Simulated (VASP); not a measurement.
## Co: single point with PBEsol

Co:

```
Co
1.0
     2.50740    0.00000    0.00000
    -1.25370    2.17147    0.00000
     0.00000    0.00000    4.06990
Co
2
Direct
  0.33333 0.66667 0.25000
  0.66667 0.33333 0.75000
```

| Property | Result |
| --- | --- |
| Program | VASP 6.6.1 |
| Task | single point |
| Functional | PBEsol |
| Potentials or basis | VASP PAW PBE potentials, release 64 (Co) |
| Cutoff | 520 eV |
| k mesh | 15 × 15 × 8 |
| Occupations | fermi-dirac, width 0.1 eV |
| Spin | collinear spin, ferromagnetic start |
| Starting moments | [2.5, 2.5] μB |
| Dipole correction | no |
| Further INCAR settings | ALGO = Normal; EDIFF = 1e-06; NBANDS = 20 |

```yaml
Pressure: -14.1 GPa
Net_moment: 3.25 μB per cell
Site_moments: Co +1.64 μB
Valence_electrons_inside_the_program's_atomic_spheres: Co 8.23
```

Stress tensor (GPa, compression positive):
```
-13.79   0.00   0.00
  0.00 -13.79   0.00
  0.00   0.00 -14.58
```

Levels at points of the mesh, in eV from the Fermi level:
Spin up:
| k point | band 7 | band 8 | band 9 | band 10 | band 11 | band 12 | band 13 | band 14 | band 15 | band 16 |
| --- | --- | --- | --- | --- | --- | --- | --- | --- | --- | --- |
| (0.00, 0.00, 0.00) | -2.25 | -1.90 | -1.90 | -0.84 | -0.84 | -0.17 | 6.09 | 21.78 | 24.16 | 24.16 |
| (0.00, 0.00, 0.50) | -2.61 | -2.61 | -1.14 | -1.14 | -1.14 | -1.14 | 14.63 | 14.63 | 22.49 | 22.49 |
Spin down:
```csv
k point,band 5,band 6,band 7,band 8,band 9,band 10
"(0.00, 0.00, 0.00)",-0.92,-0.57,-0.57,-0.16,-0.14,-0.14
"(0.00, 0.00, 0.50)",-0.98,-0.98,-0.98,-0.98,0.70,0.70
```

Run time: 47 s on 1 thread of Intel(R) Xeon(R) 6975P-C (Granite Rapids) (shared host), peak memory 0.2 GiB.

Caveat: the cell stands under tension; the PAW data sets were made with another functional, which shifts forces and pressure a little.
